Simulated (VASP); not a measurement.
A run of VASP 6.6.1 is set up as follows.

The input INCAR:

```
SYSTEM = TmB3Au
ALGO = Normal
EDIFF = 1E-6
ENCUT = 520
GGA = PE
ISIF = 2
ISMEAR = 0
LASPH = .True.
LCHARG = .False.
LREAL = .False.
LWAVE = .False.
NBANDS = 54
NELM = 100
PREC = Accurate
SIGMA = 0.1
```

The input KPOINTS:

```
k-points
0
Gamma
  6 6 6
  0 0 0
```

POSCAR

```
TmB3Au
1.0
    5.0706466155      0.0000000000      0.0000000000
   -2.5353233077      4.3913087826      0.0000000000
    0.0000000000      0.0000000000      5.4311464451
Tm B Au
2 6 2
Direct
    0.3333333333      0.6666666667      0.7500000000
    0.6666666667      0.3333333333      0.2500000000
    0.2237067775      0.7762932225      0.2500000000
    0.4474135551      0.2237067775      0.7500000000
    0.2237067775      0.4474135551      0.2500000000
    0.7762932225      0.2237067775      0.7500000000
    0.5525864449      0.7762932225      0.2500000000
    0.7762932225      0.5525864449      0.7500000000
    0.0000000000      0.0000000000      0.0000000000
    0.0000000000      0.0000000000      0.5000000000
```

Potentials or basis: VASP PAW PBE potentials, release 64 (Tm, B, Au).

Command:

```sh
$ cat potpaw_PBE.64/Tm/POTCAR potpaw_PBE.64/B/POTCAR potpaw_PBE.64/Au/POTCAR > POTCAR
$ mpirun -np 1 vasp_std > vasp.out
```

(1) Predict the largest force.

(2) Predict the pressure.

(3) What does it give for the band gap on the k mesh?

Answers

(1) 0.090 eV/Å.

(2) 0.9 GPa.

(3) zero (bands 43 and 44 overlap by 0.29 eV).

Caveat: spin-orbit coupling is left out, which moves the levels of the heavy elements; semilocal functionals describe open f shells poorly, which spoils levels, moments and volumes.

The PBE single point behind this (10 atoms in its input) took 23 min on one MPI rank of virtual AMD Turin. The host was shared, so the time is rough.
